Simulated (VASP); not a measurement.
Wanted: the native input for a VASP 6.6.1 run.

| Property | Result |
| --- | --- |
| Task | relaxation of cell and atoms |
| Functional | PBEsol |
| Potentials or basis | VASP PAW PBE potentials, release 64 (Zn) |
| Cutoff | 600 eV |
| k mesh | 14 × 14 × 7 |
| Occupations | methfessel-paxton, width 0.1 eV |
| Spin | no spin polarisation |
| Target pressure | 6 GPa |
| Dipole correction | no |
| Further INCAR settings | ALGO = Normal; EDIFF = 1e-07; IBRION = 2; EDIFFG = -0.01; NSW = 80; ISIF = 3 |

The structure of Zn lies in POSCAR:

```
Zn
1.0
    2.6700000000      0.0000000000      0.0000000000
   -1.3350000000      2.3122880000      0.0000000000
    0.0000000000      0.0000000000      4.9660000000
Zn
2
Direct
    0.3333333333      0.6666666667      0.2500000000
    0.6666666667      0.3333333333      0.7500000000
```

These files were run (other wordings do the same):

INCAR

```
SYSTEM = Zn
PREC = Accurate ; ENCUT = 600
EDIFF = 1E-7 ; ISMEAR = 1
SIGMA = 0.1 ; LREAL = .False.
LASPH = .True. ; NELM = 100
ALGO = Normal ; ISIF = 3
LWAVE = .False. ; LCHARG = .False.
GGA = PS ; IBRION = 2
NSW = 80 ; EDIFFG = -0.01
PSTRESS = 60.0
```

KPOINTS

```
Automatic mesh
0
Gamma
  14 14 7
  0 0 0
```

Potentials or basis: VASP PAW PBE potentials, release 64 (Zn).

The run is started by

```bash
$ cat potpaw_PBE.64/Zn/POTCAR > POTCAR
$ mpirun -np 1 vasp_std > vasp.out
```

It gave:

```
Relaxed volume                                             : 13.29 Å³/atom
Relaxed cell                                               : a = 2.606 Å, b = 2.606 Å, c = 4.521 Å, α = 90.00°, β = 90.00°, γ = 120.00°
Space group after relaxing (to 0.1 Å)                      : P6_3/mmc (No. 194)
Energy change on relaxing (the run minimises the enthalpy) : -10.9 meV/atom
Ionic steps                                                : 15
Pressure after relaxing                                    : 6.0 GPa
Band gap on the k mesh                                     : zero (bands 12 and 13 overlap by 3.43 eV)
```

Caveat: the cell is relaxed towards a set pressure, so the run minimises the enthalpy, not the energy; the PAW data sets were made with another functional, which shifts forces and pressure a little.

Wall time 6.6 min on 1 thread of Intel(R) Xeon(R) Platinum 8259CL CPU @ 2.50GHz (Skylake/Cascade Lake), with other jobs on the host, peak memory 0.2 GiB.
